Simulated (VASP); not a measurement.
# TmI4 (Ccce) in VASP: single point with PBE

Aim: the single point of TmI4 with PBE.

Everything below comes from runs of VASP 6.6.1. Logs are shortened: lines on timing, memory, paths and dates and some standing lists are left out, and cuts for length are marked.

**1. The cell of the first run**

It takes space group Ccce (No. 68, orthorhombic). The conventional cell has a = 7.467 Å, b = 15.894 Å, c = 6.908 Å, α = 90.00°, β = 90.00°, γ = 90.00°. Tm (site symmetry 222) has 8 I at 3.02 to 3.35 Å within 4.0 Å. I (site symmetry 1) has 2 Tm at 3.02 to 3.35 Å and 6 I at 3.51 to 3.95 Å within 4.0 Å.

The cell was generated, and may not be a known phase.

**2. Single point, PBE**

INCAR

```
SYSTEM = TmI4
PREC = Accurate
ENCUT = 500
EDIFF = 1E-6
ISMEAR = 0
SIGMA = 0.2
LREAL = .False.
LASPH = .True.
NELM = 200
ALGO = Normal
ISIF = 2
LWAVE = .False.
LCHARG = .False.
GGA = PE
NBANDS = 48
GGA_COMPAT = .False.
LMAXMIX = 6
```

KPOINTS

```
Automatic mesh
0
Gamma
  3 3 2
  0 0 0
```

POSCAR

```
TmI4
1.0
    3.7334048168     -7.9469728915      0.0000000000
    3.7334048168      7.9469728915      0.0000000000
    0.0000000000      0.0000000000      6.9082410036
Tm I
2 8
Direct
    0.5000000000      0.5000000000      0.0000000000
    0.0000000000      0.0000000000      0.5000000000
    0.9049803443      0.6808135371      0.1562838987
    0.0950196557      0.3191864629      0.1562838987
    0.1808135371      0.4049803443      0.6562838987
    0.8191864629      0.5950196557      0.6562838987
    0.4049803443      0.1808135371      0.3437161013
    0.5950196557      0.8191864629      0.3437161013
    0.3191864629      0.0950196557      0.8437161013
    0.6808135371      0.9049803443      0.8437161013
```

Potentials or basis: VASP PAW PBE potentials, release 64 (Tm_3, I), 4f in core.

Run with:

```sh
$ cat potpaw_PBE.64/Tm_3/POTCAR potpaw_PBE.64/I/POTCAR > POTCAR
$ mpirun -np 1 vasp_std > vasp.out
```

OUTCAR:

```text
SYSTEM = TmI4
   PREC = Accurate
   ENCUT = 500
   EDIFF = 1E-6
   ISMEAR = 0
   LREAL = .False.
   LASPH = .True.
   NELM = 200
   ISIF = 2
   GGA = PE

 ion  position               nearest neighbor table
   1  0.500  0.500  0.000-   3 3.02   4 3.02   9 3.02  10 3.02   7 3.35   8 3.35   5 3.35   6 3.35

   2  0.000  0.000  0.500-   5 3.02   6 3.02   7 3.02   8 3.02   3 3.35   4 3.35   9 3.35  10 3.35

   3  0.905  0.681  0.156-   1 3.02   2 3.35   6 3.51   6 3.51
   4  0.095  0.319  0.156-   1 3.02   2 3.35   5 3.51   5 3.51
   5  0.181  0.405  0.656-   2 3.02   1 3.35   4 3.51   4 3.51
   6  0.819  0.595  0.656-   2 3.02   1 3.35   3 3.51   3 3.51
   7  0.405  0.181  0.344-   2 3.02   1 3.35   9 3.51   9 3.51
   8  0.595  0.819  0.344-   2 3.02   1 3.35  10 3.51  10 3.51
   9  0.319  0.095  0.844-   1 3.02   2 3.35   7 3.51   7 3.51
  10  0.681  0.905  0.844-   1 3.02   2 3.35   8 3.51   8 3.51

  LATTYP: Found a base centered orthorhombic cell.
 ALAT       =     7.4668096336
 B/A-ratio  =     2.1286126958
 C/A-ratio  =     0.9251931337

  Lattice vectors:

 A1 = (   3.7334048168,  -7.9469728915,   0.0000000000)
 A2 = (   3.7334048168,   7.9469728915,   0.0000000000)
 A3 = (   0.0000000000,   0.0000000000,   6.9082410036)

Analysis of symmetry for initial positions (statically):
=====================================================================
 Subroutine PRICEL returns:
 Original cell was already a primitive cell.

 Routine SETGRP: Setting up the symmetry group for a
 base centered orthorhombic supercell.

 Subroutine GETGRP returns: Found  8 space group operations
 (whereof  4 operations were pure point group operations)
 out of a pool of  8 trial point group operations.

The static configuration has the point symmetry D_2 .
 The point group associated with its full space group is D_2h.

Analysis of symmetry for dynamics (positions and initial velocities):
=====================================================================
 Subroutine PRICEL returns:
 Original cell was already a primitive cell.

 Routine SETGRP: Setting up the symmetry group for a
 base centered orthorhombic supercell.

 Subroutine GETGRP returns: Found  8 space group operations
 (whereof  4 operations were pure point group operations)
 out of a pool of  8 trial point group operations.

The dynamic configuration has the point symmetry D_2 .
 The point group associated with its full space group is D_2h.

 Subroutine INISYM returns: Found  8 space group operations
 (whereof  4 operations are pure point group operations),
 and found     1 'primitive' translations

----------------------------------------------------------------------------------------

                                     Primitive cell

  volume of cell :     409.9249

  direct lattice vectors                    reciprocal lattice vectors
     3.733404817 -7.946972891  0.000000000     0.133926007 -0.062917039  0.000000000
     3.733404817  7.946972891  0.000000000     0.133926007  0.062917039  0.000000000
     0.000000000  0.000000000  6.908241004     0.000000000  0.000000000  0.144754649

  length of vectors
     8.780244283  8.780244283  6.908241004     0.147968676  0.147968676  0.144754649

  position of ions in fractional coordinates (direct lattice)
     0.500000000  0.500000000  0.000000000
     0.000000000  0.000000000  0.500000000
     0.904980344  0.680813537  0.156283899
     0.095019656  0.319186463  0.156283899
     0.180813537  0.404980344  0.656283899
     0.819186463  0.595019656  0.656283899
     0.404980344  0.180813537  0.343716101
     0.595019656  0.819186463  0.343716101
     0.319186463  0.095019656  0.843716101
     0.680813537  0.904980344  0.843716101

  ion indices of the primitive-cell ions
   primitive index   ion index
                 1           1
                 2           2
                 3           3
                 4           4
                 5           5
                 6           6
                 7           7
                 8           8
                 9           9
                10          10

----------------------------------------------------------------------------------------

 KPOINTS: Automatic mesh

Automatic generation of k-mesh.
 Grid dimensions read from file:
 generate k-points for:    3    3    2

 Generating k-lattice:

  Cartesian coordinates                     Fractional coordinates (reciprocal lattice)
     0.044642002 -0.020972346  0.000000000     0.333333333  0.000000000  0.000000000
     0.044642002  0.020972346  0.000000000     0.000000000  0.333333333  0.000000000
     0.000000000  0.000000000  0.072377324     0.000000000  0.000000000  0.500000000

  Length of vectors
     0.049322892  0.049322892  0.072377324

  Shift w.r.t. Gamma in fractional coordinates (k-lattice)
     0.000000000  0.000000000  0.000000000

 Subroutine IBZKPT returns following result:
 ===========================================

 Found      8 irreducible k-points:

 Following reciprocal coordinates:
            Coordinates               Weight
  0.000000  0.000000  0.000000      1.000000
  0.333333  0.000000  0.000000      4.000000
  0.333333  0.333333  0.000000      2.000000
 -0.333333  0.333333  0.000000      2.000000
  0.000000  0.000000  0.500000      1.000000
  0.333333  0.000000  0.500000      4.000000
  0.333333  0.333333  0.500000      2.000000
 -0.333333  0.333333  0.500000      2.000000
   k-points           NKPTS =      8   k-points in BZ     NKDIM =      8   number of bands    NBANDS=     48
   number of dos      NEDOS =    301   number of ions     NIONS =     10
   total plane-waves  NPLWV = 204800
   dimension x,y,z NGX =    64 NGY =   64 NGZ =   50
   dimension x,y,z NGXF=   128 NGYF=  128 NGZF=  100
   ions per type =               2   8
   NGX,Y,Z   is equivalent  to a cutoff of  12.12, 12.12, 12.03 a.u.
   NGXF,Y,Z  is equivalent  to a cutoff of  24.24, 24.24, 24.06 a.u.
 SYSTEM =  TmI4
   PREC   = accura    normal or accurate (medium, high low for compatibility)
   ISTART =      0    job   : 0-new  1-cont  2-samecut
   ICHARG =      2    charge: 1-file 2-atom 10-const
   ISPIN  =      1    spin polarized calculation?
   LNONCOLLINEAR =      F non collinear calculations
   LSORBIT =      F    spin-orbit coupling
   LASPH  =      T    aspherical Exc in radial PAW
   ENCUT  =  500.0 eV  36.75 Ry    6.06 a.u.  16.01 16.01 12.60*2*pi/ulx,y,z
   NELM   =    200;   NELMIN=  2; NELMDL= -5     # of ELM steps
   EDIFF  = 0.1E-05   stopping-criterion for ELM
   LREAL  =      F    real-space projection
   EDIFFG = 0.1E-04   stopping-criterion for IOM
   NSW    =      0    number of steps for IOM
   IBRION =     -1    ionic relax: 0-MD 1-quasi-New 2-CG
   NFREE  =      0    steps in history (QN), initial steepest desc. (CG)
   ISIF   =      2    stress and relaxation
   ISYM   =      2    0-nonsym 1-usesym 2-fastsym
   POTIM  = 0.5000    time-step for ionic-motion
   TEBEG  =    0.0;   TEEND  =   0.0 temperature during run
   PSTRESS=    0.0 pullay stress
   NELECT =      74.0000    total number of electrons
   NUPDOWN=      -1.0000    fix difference up-down
   EMIN   =  10.00;   EMAX   =-10.00  energy-range for DOS
   EFERMI =   0.00;   METHOD = LEGACY
   ISMEAR =     0;   SIGMA  =   0.20  broadening in eV -4-tet -1-fermi 0-gaus
   EFERMI_NEDOS =   21; number of points for ismear=-14 and -15
   IALGO  =     38    algorithm
   IMIX   =      4    mixing-type and parameters
     AMIX     =   0.40;   BMIX     =  1.00
     AMIX_MAG =   1.60;   BMIX_MAG =  1.00
  volume/ion in A,a.u.               =      40.99       276.63
  Fermi-wavevector in a.u.,A,eV,Ry     =   0.925232  1.748435 11.647325  0.856054
  Thomas-Fermi vector in A             =   2.051064
   LORBIT       =      0    0 simple, 1 ext, 2 COOP (PROOUT), +10 PAW based schemes
   GGA     = PE    functional components
   LHFCALC =     F    Hartree Fock is set to
   AEXX    =    0.0000 exact exchange contribution
   IVDW    =     0    specifies the selected vdW correction
   LEPSILON=     F    determine dielectric tensor
   LRPA    =     F    only Hartree local field effects (RPA)
 non-spin polarized calculation
 Gauss-broadening in eV      SIGMA  =   0.20
  energy-cutoff  :      500.00
  volume of cell :      409.92
 maximum number of plane-waves:     10435
   NGX = 33   NGY = 33   NGZ = 25

 number of electron      74.0000006 magnetization

 Free energy of the ion-electron system (eV)
  ---------------------------------------------------
  ext. energy  EPLUGINS =         0.00000000
  ---------------------------------------------------
  free energy    TOTEN  =       -30.69812184 eV

  energy without entropy =      -30.62210754  energy(sigma->0) =      -30.66011469

 E-fermi :   2.7329     XC(G=0):  -8.0367

 val. band max:        2.6824771275   @ k =   0.3333   0.0000   0.0000
 cond. band min:       2.7723270641   @ k =   0.3333   0.3333   0.0000
 fundamental gap:      0.0898499367
 Fermi energy:         2.7328786794

 k-point     1 :       0.0000    0.0000    0.0000
  band No.  band energies     occupation
      1     -23.2457      2.00000
      2     -23.2421      2.00000
      3     -23.2278      2.00000
      4     -23.2207      2.00000
      5     -23.1588      2.00000
      6     -23.1496      2.00000
[... 40 lines left out ...]
     47       6.5104      0.00000
     48       6.6625      0.00000

 k-point     2 :       0.3333    0.0000    0.0000
  band No.  band energies     occupation
      1     -23.2448      2.00000
      2     -23.2430      2.00000
      3     -23.2260      2.00000
      4     -23.2225      2.00000
      5     -23.1566      2.00000
      6     -23.1519      2.00000
[... 298 lines left out ...]
 k-point     8 :      -0.3333    0.3333    0.5000
  band No.  band energies     occupation
      1     -23.2439      2.00000
      2     -23.2439      2.00000
      3     -23.2243      2.00000
      4     -23.2243      2.00000
      5     -23.1542      2.00000
      6     -23.1542      2.00000
[... 40 lines left out ...]
     47       6.8420      0.00000
     48       6.8421      0.00000

------------------------ aborting loop because EDIFF is reached ----------------------------------------

  FORCE on cell =-STRESS in cart. coord.  units (eV):
  Direction    XX          YY          ZZ          XY          YZ          ZX
  --------------------------------------------------------------------------------------
  -------------------------------------------------------------------------------------
  Total        0.2744895      1.4374665      0.2080251      0.0000000      0.0000000      0.0000000
  in kB        1.0728329      5.6182883      0.8130590      0.0000000      0.0000000      0.0000000
  external PRESSURE =       2.5013934 kB  Pullay stress =       0.0000000 kB

 VOLUME and BASIS-vectors are now :
 -----------------------------------------------------------------------------
  energy-cutoff  :      500.00
  volume of cell :      409.92
      direct lattice vectors                 reciprocal lattice vectors
     3.733404817 -7.946972891  0.000000000     0.133926007 -0.062917039  0.000000000
     3.733404817  7.946972891  0.000000000     0.133926007  0.062917039  0.000000000
     0.000000000  0.000000000  6.908241004     0.000000000  0.000000000  0.144754649

 POSITION                                       TOTAL-FORCE (eV/Angst)
 -----------------------------------------------------------------------------------
      3.73340      0.00000      0.00000         0.000000     -0.000000     -0.000000
      0.00000      0.00000      3.45412         0.000000     -0.000000     -0.000000
      5.92041     -1.78145      1.07965        -0.002420     -0.019649      0.017827
      1.54640      1.78145      1.07965         0.002420      0.019649      0.017827
      2.18701      1.78145      4.53377        -0.002420      0.019649      0.017827
      5.27980     -1.78145      4.53377         0.002420     -0.019649      0.017827
      2.18701     -1.78145      2.37447        -0.002420     -0.019649     -0.017827
      5.27980      1.78145      2.37447         0.002420      0.019649     -0.017827
      1.54640     -1.78145      5.82859         0.002420     -0.019649     -0.017827
      5.92041      1.78145      5.82859        -0.002420      0.019649     -0.017827
 -----------------------------------------------------------------------------------
    total drift:                               -0.000000     -0.000000      0.000000

  FREE ENERGIE OF THE ION-ELECTRON SYSTEM (eV)
  ---------------------------------------------------
  free  energy   TOTEN  =       -30.6981218383 eV

  energy  without entropy=      -30.6221075368  energy(sigma->0) =      -30.66011469
```

It took 2.3 min on 1 thread of AMD EPYC 9R45 (Zen 5), shared host; peak memory 0.5 GiB.

Results:

```
Free energy            : -30.6981 eV
Pressure               : 0.3 GPa
Largest force          : 0.027 eV/Å
Band gap on the k mesh : zero (bands 37 and 38 overlap by 1.25 eV)
```

Forces in eV/Å, atoms in the order of the input:
```
Tm   0.000  0.000  0.000
Tm   0.000  0.000  0.000
I   -0.002 -0.020  0.018
I    0.002  0.020  0.018
I   -0.002  0.020  0.018
I    0.002 -0.020  0.018
I   -0.002 -0.020 -0.018
I    0.002  0.020 -0.018
I    0.002 -0.020 -0.018
I   -0.002  0.020 -0.018
```

Stress tensor (GPa, compression positive):
```
0.11 0.00 0.00
0.00 0.56 0.00
0.00 0.00 0.08
```

Levels at points of the mesh, in eV from the Fermi level:
```
           k point  band 33  band 34  band 35  band 36  band 37  band 38  band 39  band 40  band 41  band 42
(0.00, 0.00, 0.00)    -0.90    -0.83    -0.61    -0.25     0.35     0.58     2.10     2.16     3.10     3.11
(0.00, 0.00, 0.50)    -1.17    -1.17    -0.91    -0.91    -0.89    -0.89     2.52     2.52     2.73     2.73
```

Caveat: the k points lie up to 0.45 Å⁻¹ apart, too coarse for converged energies and pressures of a metal; spin-orbit coupling is left out, which moves the levels of the heavy elements; the 4f electrons are frozen in the core, so they carry no moment and show no levels; the run has no spin polarisation.

The gap in the log of VASP goes by the Fermi energy; the results here count the filled bands.